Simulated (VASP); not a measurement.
# Ho4S (I4_1/amd) in VASP: relaxation of cell and atoms with PBE

Aim: the relaxation of cell and atoms of Ho4S with PBE.

Program: VASP 6.6.1. These are calculated values, not measurements. Logs are shortened: lines on timing, memory, paths and dates and some standing lists are left out, and cuts for length are marked.

### Step 1. The cell of the first run

Symmetry: I4_1/amd, No. 141, tetragonal system. Conventional cell: a = 6.744 Å, b = 6.744 Å, c = 10.266 Å, α = 90.00°, β = 90.00°, γ = 90.00°. Within 3.4 Å of Ho (site symmetry 2) lie 2 S at 2.50 Å and 5 Ho at 2.62 to 3.37 Å. S (site symmetry -4m2) has 8 Ho at 2.50 Å within 3.3 Å.

The cell was generated, and may not be a known phase.

### Step 2. Relaxation of cell and atoms, PBE

The input, INCAR:

```
PREC = Accurate
ENCUT = 500
EDIFF = 1E-7
ISMEAR = 0
SIGMA = 0.2
LREAL = False
LASPH = True
NELM = 200
ALGO = Normal
ISIF = 3
LWAVE = False
LCHARG = False
GGA = PE
IBRION = 2
NSW = 36
EDIFFG = -0.08
GGA_COMPAT = False
NELMIN = 4
LMAXMIX = 6
```

The input, KPOINTS:

```
regular mesh
0
Gamma
  4 4 4
```

The input, POSCAR:

```
Ho4S
1.0
   -3.3721465100      3.3721465100      5.1330953900
    3.3721465100     -3.3721465100      5.1330953900
    3.3721465100      3.3721465100     -5.1330953900
Ho S
8 2
Direct
    0.8750000000      0.3203888400      0.9453888400
    0.3750000000      0.9296111600      0.0546111600
    0.0703888400      0.6250000000      0.9453888400
    0.6796111600      0.1250000000      0.0546111600
    0.8750000000      0.9296111600      0.5546111600
    0.3750000000      0.3203888400      0.4453888400
    0.6796111600      0.6250000000      0.5546111600
    0.0703888400      0.1250000000      0.4453888400
    0.7500000000      0.2500000000      0.5000000000
    0.0000000000      0.0000000000      0.0000000000
```

Potentials or basis: VASP PAW PBE potentials, release 64 (Ho_3, S), 4f in core.

The run is started by

```
cat potpaw_PBE.64/Ho_3/POTCAR potpaw_PBE.64/S/POTCAR > POTCAR
mpirun -np 1 vasp_std > vasp.out
```

OUTCAR:

```text
PREC = Accurate
   ENCUT = 500
   EDIFF = 1E-7
   ISMEAR = 0
   LREAL = False
   LASPH = True
   NELM = 200
   ISIF = 3
   GGA = PE
   IBRION = 2
   NSW = 36
   EDIFFG = -0.08
   NELMIN = 4

 ion  position               nearest neighbor table
   1  0.875  0.320  0.945-   9 2.50  10 2.50   3 2.62   4 2.62   5 2.64   6 3.37   6 3.37
   2  0.375  0.930  0.055-   9 2.50  10 2.50   3 2.62   4 2.62   6 2.64   5 3.37   5 3.37
   3  0.070  0.625  0.945-   9 2.50  10 2.50   1 2.62   2 2.62   7 2.64   8 3.37   8 3.37
   4  0.680  0.125  0.055-   9 2.50  10 2.50   1 2.62   2 2.62   8 2.64   7 3.37   7 3.37
   5  0.875  0.930  0.555-  10 2.50   9 2.50   7 2.62   8 2.62   1 2.64   2 3.37   2 3.37
   6  0.375  0.320  0.445-   9 2.50  10 2.50   7 2.62   8 2.62   2 2.64   1 3.37   1 3.37
   7  0.680  0.625  0.555-   9 2.50  10 2.50   5 2.62   6 2.62   3 2.64   4 3.37   4 3.37
   8  0.070  0.125  0.445-  10 2.50   9 2.50   5 2.62   6 2.62   4 2.64   3 3.37   3 3.37
   9  0.750  0.250  0.500-   1 2.50   2 2.50   3 2.50   4 2.50   6 2.50   7 2.50   5 2.50   8 2.50

  10  0.000  0.000  0.000-   2 2.50   3 2.50   5 2.50   6 2.50   7 2.50   8 2.50   1 2.50   4 2.50

  LATTYP: Found a body centered tetragonal cell.
 ALAT       =     6.7442930200
 C/A-ratio  =     1.5222041435

  Lattice vectors:

 A1 = (  -3.3721465100,   3.3721465100,   5.1330953900)
 A2 = (   3.3721465100,  -3.3721465100,   5.1330953900)
 A3 = (   3.3721465100,   3.3721465100,  -5.1330953900)

Analysis of symmetry for initial positions (statically):
=====================================================================
 Subroutine PRICEL returns:
 Original cell was already a primitive cell.

 Routine SETGRP: Setting up the symmetry group for a
 body centered tetragonal supercell.

 Subroutine GETGRP returns: Found 16 space group operations
 (whereof  8 operations were pure point group operations)
 out of a pool of 16 trial point group operations.

The static configuration has the point symmetry D_2d.
 The point group associated with its full space group is D_4h.

Analysis of symmetry for dynamics (positions and initial velocities):
=====================================================================
 Subroutine PRICEL returns:
 Original cell was already a primitive cell.

 Routine SETGRP: Setting up the symmetry group for a
 body centered tetragonal supercell.

 Subroutine GETGRP returns: Found 16 space group operations
 (whereof  8 operations were pure point group operations)
 out of a pool of 16 trial point group operations.

The dynamic configuration has the point symmetry D_2d.
 The point group associated with its full space group is D_4h.

 Subroutine INISYM returns: Found 16 space group operations
 (whereof  8 operations are pure point group operations),
 and found     1 'primitive' translations

----------------------------------------------------------------------------------------

                                     Primitive cell

  volume of cell :     233.4814

  direct lattice vectors                    reciprocal lattice vectors
    -3.372146510  3.372146510  5.133095390     0.000000000  0.148273510  0.097407112
     3.372146510 -3.372146510  5.133095390     0.148273510  0.000000000  0.097407112
     3.372146510  3.372146510 -5.133095390     0.148273510  0.148273510  0.000000000

  length of vectors
     7.006526418  7.006526418  7.006526418     0.177406819  0.177406819  0.209690409

  position of ions in fractional coordinates (direct lattice)
     0.875000000  0.320388840  0.945388840
     0.375000000  0.929611160  0.054611160
     0.070388840  0.625000000  0.945388840
     0.679611160  0.125000000  0.054611160
     0.875000000  0.929611160  0.554611160
     0.375000000  0.320388840  0.445388840
     0.679611160  0.625000000  0.554611160
     0.070388840  0.125000000  0.445388840
     0.750000000  0.250000000  0.500000000
     0.000000000  0.000000000  0.000000000

  ion indices of the primitive-cell ions
   primitive index   ion index
                 1           1
                 2           2
                 3           3
                 4           4
                 5           5
                 6           6
                 7           7
                 8           8
                 9           9
                10          10

----------------------------------------------------------------------------------------

 KPOINTS: regular mesh

Automatic generation of k-mesh.
 Grid dimensions read from file:
 generate k-points for:    4    4    4

 Generating k-lattice:

  Cartesian coordinates                     Fractional coordinates (reciprocal lattice)
     0.000000000  0.037068378  0.024351778     0.250000000 -0.000000000  0.000000000
     0.037068378  0.000000000  0.024351778    -0.000000000  0.250000000  0.000000000
     0.037068378  0.037068378  0.000000000     0.000000000  0.000000000  0.250000000

  Length of vectors
     0.044351705  0.044351705  0.052422602

  Shift w.r.t. Gamma in fractional coordinates (k-lattice)
     0.000000000  0.000000000  0.000000000

 Subroutine IBZKPT returns following result:
 ===========================================

 Found     13 irreducible k-points:

 Following reciprocal coordinates:
            Coordinates               Weight
  0.000000  0.000000  0.000000      1.000000
  0.250000 -0.000000  0.000000      8.000000
  0.500000 -0.000000  0.000000      4.000000
  0.250000  0.250000  0.000000      8.000000
  0.500000  0.250000  0.000000     16.000000
 -0.250000  0.250000  0.000000      4.000000
  0.500000  0.500000  0.000000      2.000000
  0.250000  0.250000  0.250000      2.000000
 -0.250000  0.250000  0.250000      4.000000
  0.500000  0.500000  0.250000      4.000000
 -0.250000  0.500000  0.250000      8.000000
 -0.250000 -0.250000  0.250000      2.000000
  0.500000  0.500000  0.500000      1.000000
   k-points           NKPTS =     13   k-points in BZ     NKDIM =     13   number of bands    NBANDS=     50
   number of dos      NEDOS =    301   number of ions     NIONS =     10
   total plane-waves  NPLWV = 157464
   dimension x,y,z NGX =    54 NGY =   54 NGZ =   54
   dimension x,y,z NGXF=   108 NGYF=  108 NGZF=  108
   ions per type =               8   2
   NGX,Y,Z   is equivalent  to a cutoff of  12.81, 12.81, 12.81 a.u.
   NGXF,Y,Z  is equivalent  to a cutoff of  25.63, 25.63, 25.63 a.u.
 SYSTEM =  unknown system
   PREC   = accura    normal or accurate (medium, high low for compatibility)
   ISTART =      0    job   : 0-new  1-cont  2-samecut
   ICHARG =      2    charge: 1-file 2-atom 10-const
   ISPIN  =      1    spin polarized calculation?
   LNONCOLLINEAR =      F non collinear calculations
   LSORBIT =      F    spin-orbit coupling
   LASPH  =      T    aspherical Exc in radial PAW
   ENCUT  =  500.0 eV  36.75 Ry    6.06 a.u.  12.77 12.77 12.77*2*pi/ulx,y,z
   NELM   =    200;   NELMIN=  4; NELMDL= -5     # of ELM steps
   EDIFF  = 0.1E-06   stopping-criterion for ELM
   LREAL  =      F    real-space projection
   EDIFFG = -.8E-01   stopping-criterion for IOM
   NSW    =     36    number of steps for IOM
   IBRION =      2    ionic relax: 0-MD 1-quasi-New 2-CG
   NFREE  =      1    steps in history (QN), initial steepest desc. (CG)
   ISIF   =      3    stress and relaxation
   ISYM   =      2    0-nonsym 1-usesym 2-fastsym
   POTIM  = 0.5000    time-step for ionic-motion
   TEBEG  =    0.0;   TEEND  =   0.0 temperature during run
   PSTRESS=    0.0 pullay stress
   NELECT =      84.0000    total number of electrons
   NUPDOWN=      -1.0000    fix difference up-down
   EMIN   =  10.00;   EMAX   =-10.00  energy-range for DOS
   EFERMI =   0.00;   METHOD = LEGACY
   ISMEAR =     0;   SIGMA  =   0.20  broadening in eV -4-tet -1-fermi 0-gaus
   EFERMI_NEDOS =   21; number of points for ismear=-14 and -15
   IALGO  =     38    algorithm
   IMIX   =      4    mixing-type and parameters
     AMIX     =   0.40;   BMIX     =  1.00
     AMIX_MAG =   1.60;   BMIX_MAG =  1.00
  volume/ion in A,a.u.               =      23.35       157.56
  Fermi-wavevector in a.u.,A,eV,Ry     =   1.164351  2.200304 18.445594  1.355713
  Thomas-Fermi vector in A             =   2.300890
   LORBIT       =      0    0 simple, 1 ext, 2 COOP (PROOUT), +10 PAW based schemes
   GGA     = PE    functional components
   LHFCALC =     F    Hartree Fock is set to
   AEXX    =    0.0000 exact exchange contribution
   IVDW    =     0    specifies the selected vdW correction
   LEPSILON=     F    determine dielectric tensor
   LRPA    =     F    only Hartree local field effects (RPA)
 conjugate gradient relaxation of ions
 non-spin polarized calculation
 Gauss-broadening in eV      SIGMA  =   0.20
  energy-cutoff  :      500.00
  volume of cell :      233.48
 maximum number of plane-waves:      5963
 NGX is ok and might be reduce to    54
   NGX = 25   NGY = 25   NGZ = 25

--------------------------------------- Ionic step        1  -------------------------------------------

 number of electron      84.0000003 magnetization

 Free energy of the ion-electron system (eV)
  ---------------------------------------------------
  ext. energy  EPLUGINS =         0.00000000
  ---------------------------------------------------
  free energy    TOTEN  =       -33.37595099 eV

  energy without entropy =      -33.23551856  energy(sigma->0) =      -33.30573477

 E-fermi :   4.5323     XC(G=0): -10.4452

 val. band max:        4.5151751356   @ k =   0.2500   0.2500   0.0000
 cond. band min:       4.5874899206   @ k =  -0.2500  -0.2500   0.2500
 fundamental gap:      0.0723147849
 Fermi energy:         4.5323167342

 k-point     1 :       0.0000    0.0000    0.0000
  band No.  band energies     occupation
      1     -21.8424      2.00000
      2     -21.1768      2.00000
      3     -20.7244      2.00000
      4     -20.5594      2.00000
      5     -20.5594      2.00000
      6     -20.4864      2.00000
[... 983 lines left out ...]
  energy  without entropy=      -46.2905378143  energy(sigma->0) =      -46.41870789

--------------------------------------- Ionic step        8  -------------------------------------------

 number of electron      83.9999999 magnetization

 E-fermi :   3.6321     XC(G=0):  -9.8947

 val. band max:        3.6267523828   @ k =  -0.2500   0.2500   0.2500
 cond. band min:       3.6340922123   @ k =  -0.2500   0.2500   0.0000
 fundamental gap:      0.0073398295
 Fermi energy:         3.6320623871

 k-point     1 :       0.0000    0.0000    0.0000
  band No.  band energies     occupation
      1     -21.0896      2.00000
      2     -20.9688      2.00000
      3     -20.9410      2.00000
      4     -20.9381      2.00000
      5     -20.9061      2.00000
      6     -20.9026      2.00000
[... 719 lines left out ...]
  energy  without entropy=      -46.3927307587  energy(sigma->0) =      -46.51175384

--------------------------------------- Ionic step        9  -------------------------------------------

 number of electron      84.0000003 magnetization

 Free energy of the ion-electron system (eV)
  ---------------------------------------------------
  ext. energy  EPLUGINS =         0.00000000
  ---------------------------------------------------
  free energy    TOTEN  =       -46.64361017 eV

  energy without entropy =      -46.41721733  energy(sigma->0) =      -46.53041375

 E-fermi :   3.6664     XC(G=0):  -9.9161

 val. band max:        3.6115870215   @ k =   0.2500   0.2500   0.2500
 cond. band min:       3.6699446716   @ k =  -0.2500   0.2500   0.0000
 fundamental gap:      0.0583576502
 Fermi energy:         3.6663707251

 k-point     1 :       0.0000    0.0000    0.0000
  band No.  band energies     occupation
      1     -21.0707      2.00000
      2     -20.9157      2.00000
      3     -20.8860      2.00000
      4     -20.8832      2.00000
      5     -20.8665      2.00000
      6     -20.8574      2.00000
[... 715 lines left out ...]
  FREE ENERGIE OF THE ION-ELECTRON SYSTEM (eV)
  ---------------------------------------------------
  free  energy   TOTEN  =       -46.6436101684 eV

  energy  without entropy=      -46.4172173347  energy(sigma->0) =      -46.53041375

 reached required accuracy - stopping structural energy minimisation
```

Wall time 28 min (1 thread of Intel Xeon Platinum 8488C (Sapphire Rapids), shared host); peak memory 0.49 GiB.

Results:

```
Free energy                           : -46.6436 eV
Relaxed volume                        : 27.93 Å³/atom
Relaxed cell                          : a = 7.938 Å, b = 7.938 Å, c = 7.938 Å, α = 130.93°, β = 130.93°, γ = 71.93°
Space group after relaxing (to 0.1 Å) : I4_1/amd (No. 141)
Energy gained by relaxing             : 1326.8 meV/atom
Ionic steps                           : 9
Pressure after relaxing               : 0.2 GPa
Largest force after relaxing          : 0.004 eV/Å
Band gap on the k mesh                : zero (bands 42 and 43 overlap by 0.74 eV)
```

Forces in eV/Å, atoms in the order of the input:
```
Ho  -0.004  0.000  0.000
Ho   0.004  0.000  0.000
Ho   0.000 -0.004  0.000
Ho   0.000  0.004  0.000
Ho   0.004  0.000  0.000
Ho  -0.004  0.000  0.000
Ho   0.000  0.004  0.000
Ho   0.000 -0.004  0.000
S    0.000  0.000  0.000
S    0.000  0.000  0.000
```

Step by step:
```tsv
step	energy change (eV)	largest force (eV/Å)	pressure (GPa)	volume (Å³)
1	0.0000	4.7169	30.28	233.48
2	-8.4745	0.0728	-7.42	413.29
3	-10.6352	0.9979	-2.87	334.67
4	-11.8479	1.0646	-2.44	316.20
5	-12.9111	0.8385	1.04	281.09
6	-13.1709	0.0135	-0.30	283.49
7	-13.1709	0.0102	-0.30	283.48
8	-13.2548	0.0046	-0.02	280.75
9	-13.2677	0.0038	0.18	279.26
```

Final structure:
```
Ho S
1.0
    -3.29644    3.29644    6.42487
     3.29644   -3.29644    6.42487
     3.29644    3.29644   -6.42487
Ho S
8 2
Direct
  0.87500 0.37597 0.00097
  0.37500 0.87403 0.99903
  0.12597 0.62500 0.00097
  0.62403 0.12500 0.99903
  0.87500 0.87403 0.49903
  0.37500 0.37597 0.50097
  0.62403 0.62500 0.49903
  0.12597 0.12500 0.50097
  0.75000 0.25000 0.50000
  0.00000 0.00000 0.00000
```

Caveat: the volume moved by over 15 % at a fixed basis, so the end points are rough; spin-orbit coupling is left out, which moves the levels of the heavy elements; the 4f electrons are frozen in the core, so they carry no moment and show no levels; the run has no spin polarisation.

The gap in the log of VASP goes by the Fermi energy; the results here count the filled bands.